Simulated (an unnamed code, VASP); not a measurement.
Two plane-wave programs on Br

```
Br
1.0
     3.90385    0.00000    0.00000
    -1.95192    3.38083    0.00000
     0.00000    0.00000    8.47246
Br
4
Direct
  0.00000 0.00000 0.00000
  0.00000 0.00000 0.50000
  0.33333 0.66667 0.75000
  0.66667 0.33333 0.25000
```

Alike in both runs: functional r2SCAN; k mesh 6 × 6 × 2; occupations gaussian, width 0.1 eV; no spin polarisation.

The unnamed code relaxed the structure, and its values are those at the end. VASP's run is a single point on that final structure, the one shown.

|  | VASP | unnamed code |
| --- | --- | --- |
| version | VASP 6.6.1 | unnamed code |
| potentials or method | VASP PAW PBE potentials, release 64 (Br) | scalar-relativistic, plane waves, PAW |
| plane-wave cutoff (eV) | 520 | 500 |
| valence electrons in the cell | 28 | 28 |

|  | VASP | unnamed code | unnamed code less VASP |
| --- | --- | --- | --- |
| gap on the k mesh at the Fermi level (eV) | none | none | - |
| pressure (GPa) | 0.0 | 0.1 | +0.03 |

VASP's potentials were made for PBE, not for r2SCAN. A gap of «none» marks a metal or a gap that the smearing closes. With one functional, cell and mesh, what is left measures potentials, basis and numerics.

The k mesh is coarse, so the values compare programs but aren't converged.
